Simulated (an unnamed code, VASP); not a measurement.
# N in VASP and in the unnamed code

```
N
1.0
     4.36711    0.00000    0.00000
    -2.18355    3.78202    0.00000
     0.00000    0.00000    7.12501
N
4
Direct
  0.33333 0.66667 0.32719
  0.33333 0.66667 0.17281
  0.66667 0.33333 0.82719
  0.66667 0.33333 0.67281
```

Change from the starting cell: strain along c alone, the other axes held, atoms relaxed: -4.0 %.

Alike in both runs: functional PBEsol; k mesh 6 × 6 × 4; occupations gaussian, width 0.02 eV; no spin polarisation.

The unnamed code relaxed the structure, and its values are those at the end. VASP's run is a single point on that final structure, the one shown.

```csv
,VASP,unnamed code
version,VASP 6.6.1,unnamed code
potentials or method,"VASP PAW PBE potentials, release 64 (N)","scalar-relativistic, plane waves, PAW"
plane-wave cutoff (eV),520,420
valence electrons in the cell,20,20
```

VASP gave:

| Quantity | Value |
| --- | --- |
| gap on the k mesh at the Fermi level (eV) | 7.22 |
| least direct gap on the mesh (eV) | 7.49 |
| pressure (GPa) | 1.7 |
| rms of the force components (eV/Å) | 1.078 |

Task: Which values does the unnamed code return?

Result: gap on the k mesh at the Fermi level (eV): 7.27; least direct gap on the mesh (eV): 7.54; pressure (GPa): 0.1; rms of the force components (eV/Å): 0.001.

VASP's potentials were made for PBE, not for PBEsol. The unnamed code's warnings: stress scf threshold loose, xc potential rough in thin density.

Noted on VASP's run: the standard files for N, O and F lose accuracy on very short bonds.

Run times:

- unnamed code: 9.3 s of wall time on 1 thread of an Arm Neoverse V1, started by `dft run input.yaml --threads 1 --pin off --max-ram 2560MiB --backend cpu --events-out ev --progress --plain --runs-dir out`.

Each run was timed once on a host shared with other jobs, which can slow it. The unnamed code's time covers its whole relaxation, of 5 steps. The unnamed code was a development build.
